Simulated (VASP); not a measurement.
Here is a VASP 6.6.1 calculation.

INCAR

```
PREC = Accurate
ENCUT = 520
EDIFF = 1E-6
ISMEAR = 0
SIGMA = 0.05
LREAL = F
LASPH = T
NELM = 120
ALGO = Normal
ISIF = 2
LWAVE = F
LCHARG = F
GGA = CA
NBANDS = 103
GGA_COMPAT = F
```

The input KPOINTS:

```
regular mesh
0
Gamma
  5 5 1
```

Contents of POSCAR:

```
Zr5Si9O12
1.0
    3.8196840089      0.0000000000      0.0000000000
    0.0000000000      3.8196840089      0.0000000000
    0.0000000000      0.0000000000     25.2123370369
Si O Zr
9 12 5
Direct
    0.0000000000      0.0000000000      0.0000000000
    0.0000000000      0.5000000000      0.0535635481
    0.5000000000      0.5000000000      0.1071270963
    0.5000000000      1.0000000000      0.1606906444
    0.0000000000      0.0000000000      0.2142541926
    0.0000000000      0.5000000000      0.2678177407
    0.5000000000      0.5000000000      0.3213812889
    0.5000000000      0.0000000000      0.3749448370
    0.0000000000      0.0000000000      0.4285083852
    0.0000000000      0.5000000000      0.4661883511
    0.5000000000      0.0000000000      0.4661883511
    0.5000000000      0.0000000000      0.5654146877
    0.0000000000      0.5000000000      0.5654146877
    0.0000000000      0.5000000000      0.6646410243
    0.5000000000      0.0000000000      0.6646410243
    0.5000000000      0.0000000000      0.7638673609
    0.0000000000      0.5000000000      0.7638673609
    0.0000000000      0.5000000000      0.8630936975
    0.5000000000      0.0000000000      0.8630936975
    0.5000000000      0.0000000000      0.9623200341
    0.0000000000      0.5000000000      0.9623200341
    0.5000000000      0.5000000000      0.5158015194
    0.0000000000      0.0000000000      0.6150278560
    0.5000000000      0.5000000000      0.7142541926
    0.0000000000      0.0000000000      0.8134805292
    0.5000000000      0.5000000000      0.9127068658
```

Potentials or basis: VASP PAW LDA potentials, release 64 (Si, O, Zr_sv).

Command:

```bash
$ cat potpaw_LDA.64/Si/POTCAR potpaw_LDA.64/O/POTCAR potpaw_LDA.64/Zr_sv/POTCAR > POTCAR
$ mpirun -np 1 vasp_std > vasp.out
```

Question: Estimate the largest force.

Answer: 1.887 eV/Å.

Question: Estimate the band gap on the k mesh.

Answer: Zero (filled and empty bands touch).

Question: What does it give for the pressure?

Answer: -14.8 GPa.

Stress tensor (GPa, compression positive):
```
-20.95   0.00   0.00
  0.00 -20.95   0.00
  0.00   0.00  -2.47
```

Run time: the LDA single point behind this (26 atoms in its input) took 7 min (wall time) on one MPI rank of virtual AMD Turin. The host was shared, so the time is rough.
